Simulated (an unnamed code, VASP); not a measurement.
**Al2Cu in VASP and in the unnamed code**

```
Al Cu
1.0
     5.47715    0.00000    0.00000
     0.00000    5.47715    0.00000
     0.00000    0.00000    4.79673
Al Cu
4 2
Direct
  0.16397 0.69346 0.50000
  0.83603 0.30654 0.50000
  0.30654 0.16397 0.50000
  0.69346 0.83603 0.50000
  0.50000 0.50000 0.76394
  0.50000 0.50000 0.23606
```

Alike in both runs: functional PBE; k mesh 8 × 8 × 8; occupations gaussian, width 0.1 eV; no spin polarisation.

The unnamed code relaxed the structure, and its values are those at the end. VASP's run is a single point on that final structure, the one shown.

|  | VASP | unnamed code |
| --- | --- | --- |
| version | VASP 6.6.1 | unnamed code |
| potentials or method | VASP PAW PBE potentials, release 64 (Al, Cu) | scalar-relativistic, plane waves, PAW |
| plane-wave cutoff (eV) | 520 | 420 |
| valence electrons in the cell | 34 | 50 |

```csv
,VASP,unnamed code,unnamed code less VASP
gap on the k mesh at the Fermi level (eV),none,none,-
pressure (GPa),0.1,0.0,-0.12
rms of the force components (eV/Å),0.010,0.001,-0.0094
```

A gap of «none» marks a metal or a gap that the smearing closes. The functional is the same, so the differences come from potentials, cutoffs and numerics. VASP's potentials hold 34 valence electrons a cell and the unnamed code's 50, so a difference there can come from the potentials and not from the codes.

Cost of the runs:

- unnamed code: 239 s of wall time on 1 thread of an Intel Xeon Platinum 8488C (Sapphire Rapids), started by `dft run input.yaml --threads 1 --pin off --max-ram 2560MiB --backend cpu --events-out ev --progress --plain --runs-dir out`.

Each run was timed once on a host shared with other jobs, which can slow it. The unnamed code's time covers its whole relaxation, of 11 steps. The unnamed code was a development build. These times show the scale of the cost.
